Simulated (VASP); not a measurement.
# Na: single point with PBEsol

Na:

```
CELL_PARAMETERS angstrom
3.71609 0.00000 0.00000
-1.85804 3.21823 0.00000
0.00000 0.00000 6.07083
ATOMIC_POSITIONS crystal
Na 0.33333 0.66667 0.25000
Na 0.66667 0.33333 0.75000
```

This isn't the form of Na at room conditions, which is bcc.

```
Program                : VASP 6.6.1
Task                   : single point
Functional             : PBEsol
Potentials or basis    : VASP PAW PBE potentials, release 64 (Na_pv)
Cutoff                 : 500 eV
k mesh                 : 9 × 9 × 5
Occupations            : fermi-dirac, width 0.15 eV
Spin                   : no spin polarisation
Dipole correction      : no
Further INCAR settings : ALGO = Normal; EDIFF = 1e-06; NBANDS = 14
```

```json
{
  "Pressure": "0.1 GPa",
  "Band gap on the k mesh": "zero (bands 7 and 8 overlap by 3.73 eV)"
}
```

Stress tensor (GPa, compression positive):
```
-0.02  0.00  0.00
 0.00 -0.02  0.00
 0.00  0.00  0.20
```

Levels at points of the mesh, in eV from the Fermi level:
```tsv
k point	band 5	band 6	band 7	band 8	band 9	band 10
(0.00, 0.00, 0.00)	-24.77	-24.77	-3.33	0.54	0.98	10.09
```

It took 13 s on 1 thread of Intel Xeon 8481C, on a shared host, peak memory 0.18 GiB.

Caveat: the PAW data sets were made with another functional, which shifts forces and pressure a little.
